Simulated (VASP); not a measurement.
# CsI: single point with PBE

CsI:

```
Cs I
1.0
     4.56670    0.00000    0.00000
     0.00000    4.56670    0.00000
     0.00000    0.00000    4.90920
Cs I
1 1
Direct
  0.00000 0.00000 0.00000
  0.50000 0.50000 0.50000
```

This cell differs from its parent crystal: strain +0.0750 x Voigt [0, 0, 1, 0, 0, 0].

```json
{"Program": "VASP 6.6.1", "Task": "single point", "Functional": "PBE", "Potentials or basis": "VASP PAW PBE potentials, release 64 (Cs_sv, I)", "Cutoff": "500 eV", "k mesh": "6 × 6 × 6", "Occupations": "gaussian, width 0.05 eV", "Spin": "no spin polarisation"}
```

The pressure is -0.1 GPa and the band gap on the k mesh is 3.47 eV (least direct gap 3.56 eV).

Stress tensor (GPa, compression positive):
```
 0.35  0.00  0.00
 0.00  0.35  0.00
 0.00  0.00 -0.87
```

Levels at points of the mesh, in eV from the valence-band top:
| k point | band 4 | band 5 | band 6 | band 7 | band 8 | band 9 | band 10 | band 11 | band 12 | band 13 |
| --- | --- | --- | --- | --- | --- | --- | --- | --- | --- | --- |
| (0.00, 0.00, 0.00) | -7.31 | -7.31 | -0.39 | -0.10 | -0.10 | 3.47 | 4.16 | 4.23 | 7.35 | 7.35 |
| (0.50, 0.00, 0.00) | -7.30 | -7.26 | -1.51 | -0.52 | -0.16 | 5.10 | 6.06 | 6.46 | 6.78 | 7.39 |
| (0.50, 0.50, 0.00) | -7.65 | -7.26 | -0.93 | -0.93 | -0.27 | 4.25 | 4.47 | 5.61 | 5.61 | 9.23 |
| (0.00, 0.00, 0.50) | -7.28 | -7.28 | -1.49 | -0.22 | -0.22 | 4.97 | 5.97 | 6.04 | 6.81 | 7.81 |
| (0.50, 0.00, 0.50) | -7.54 | -7.25 | -0.98 | -0.84 | 0.00 | 4.07 | 4.91 | 6.04 | 6.25 | 8.46 |
| (0.50, 0.50, 0.50) | -7.59 | -7.45 | -1.27 | -1.27 | -1.19 | 6.66 | 6.93 | 6.93 | 7.01 | 7.52 |

It took 37 s on 1 thread of Intel(R) Xeon(R) Platinum 8375C CPU @ 2.90GHz (Ice Lake), on a shared host, peak memory 0.23 GiB.

Caveat: the cell differs from its parent crystal (strain +0.0750 x Voigt [0, 0, 1, 0, 0, 0]); spin-orbit coupling is left out, which moves the levels of the heavy elements. A k mesh can miss the band edges.
